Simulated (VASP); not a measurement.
## Be: relaxation of cell and atoms with PBE

Be:

```
Be
1.0
     0.00000    1.57792    1.57792
     1.57792    0.00000    1.57792
     1.57792    1.57792    0.00000
Be
1
Direct
  0.00000 0.00000 0.00000
```

This isn't the form of Be at room conditions, which is hcp.

| Property | Result |
| --- | --- |
| Program | VASP 6.6.1 |
| Task | relaxation of cell and atoms |
| Functional | PBE |
| Potentials or basis | VASP PAW PBE potentials, release 64 (Be) |
| Cutoff | 600 eV |
| k mesh | 30 × 30 × 30 |
| Occupations | gaussian, width 0.1 eV |
| Spin | no spin polarisation |
| Dipole correction | no |
| Further INCAR settings | ALGO = Normal; EDIFF = 1e-06; IBRION = 2; EDIFFG = -0.01; NSW = 100; ISIF = 3 |

The relaxed volume is 7.87 Å³/atom and the relaxed cell is a = 2.233 Å, b = 2.233 Å, c = 2.233 Å, α = 60.00°, β = 60.00°, γ = 60.00°. The space group after relaxing (to 0.1 Å) is Fm-3m (No. 225). The energy gained by relaxing is 0.0 meV/atom and the ionic steps are 2. The pressure after relaxing is 0.1 GPa. The band gap on the k mesh is zero (bands 1 and 2 overlap by 0.70 eV).

Final structure:
```cif
data_structure
_symmetry_space_group_name_H-M 'P 1'
_symmetry_Int_Tables_number 1
_cell_length_a 2.2328
_cell_length_b 2.2328
_cell_length_c 2.2328
_cell_angle_alpha 60.000
_cell_angle_beta 60.000
_cell_angle_gamma 60.000
_cell_volume 7.87
loop_
_atom_site_label
_atom_site_type_symbol
_atom_site_fract_x
_atom_site_fract_y
_atom_site_fract_z
_atom_site_occupancy
Be1 Be 0.00000 0.00000 0.00000 1
```

Levels at points of the mesh, in eV from the Fermi level:
```csv
k point,band 1,band 2,band 3,band 4,band 5
"(0.00, 0.00, 0.00)",-11.89,19.43,19.43,19.43,29.11
"(0.50, 0.00, 0.00)",-5.31,0.00,16.49,16.49,26.25
"(0.50, 0.50, 0.00)",-2.68,3.83,9.52,9.52,15.16
```

Wall time 21 s on 1 thread of Intel Xeon 8481C, on a shared host, peak memory 0.15 GiB.
